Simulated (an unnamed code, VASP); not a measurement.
**TaF in VASP and in the unnamed code**

```
CELL_PARAMETERS angstrom
2.44678 -1.52957 0.00961
2.44678 1.52957 0.00961
-1.61315 0.00000 8.49506
ATOMIC_POSITIONS crystal
Ta 0.82287 0.82287 0.14011
Ta 0.17713 0.17713 0.85989
F 0.21913 0.21913 0.31031
F 0.78087 0.78087 0.68969
```

Alike in both runs: task single point; functional r2SCAN; k mesh 14 × 14 × 6; occupations gaussian, width 0.1 eV; no spin polarisation.

```csv
,VASP,unnamed code
version,VASP 6.6.1,unnamed code
potentials or method,"VASP PAW PBE potentials, release 64 (Ta_pv, F)","scalar-relativistic, plane waves, PAW"
plane-wave cutoff (eV),520,500
valence electrons in the cell,36,40
```

|  | VASP | unnamed code | unnamed code less VASP |
| --- | --- | --- | --- |
| gap on the k mesh at the Fermi level (eV) | none | none | - |
| pressure (GPa) | -3.3 | -3.9 | -0.62 |
| traceless stress, the component that is largest in VASP (GPa) | 0.27 | 0.43 | +0.158 |
| rms of the force components (eV/Å) | 0.126 | 0.170 | +0.0445 |

VASP's potentials were made for PBE, not for r2SCAN. Atom by atom the forces differ by 0.046 eV/Å (rms over components). A gap of «none» marks a metal or a gap that the smearing closes. The functional is the same, so the differences come from potentials, cutoffs and numerics. VASP's potentials hold 36 valence electrons a cell and the unnamed code's 40, so a difference there can come from the potentials and not from the codes.

Neither program's run includes spin-orbit coupling.

Cost of the runs:

|  | VASP | unnamed code |
| --- | --- | --- |
| wall time | not given | 195 s |
| run on | 1 core | 1 thread |
| processor | Intel Xeon Platinum 8488C (Sapphire Rapids) | Arm Neoverse V2 |
| launch command | `mpirun -np 1 vasp_std > vasp.out` | `dft run input.yaml --threads 1 --pin off --max-ram 2560MiB --backend cpu --events-out ev --progress --plain --runs-dir out` |

Each time is that of a single run on a host shared with other jobs, which can slow it. A run may also have computed things that aren't shown. The unnamed code was a development build.
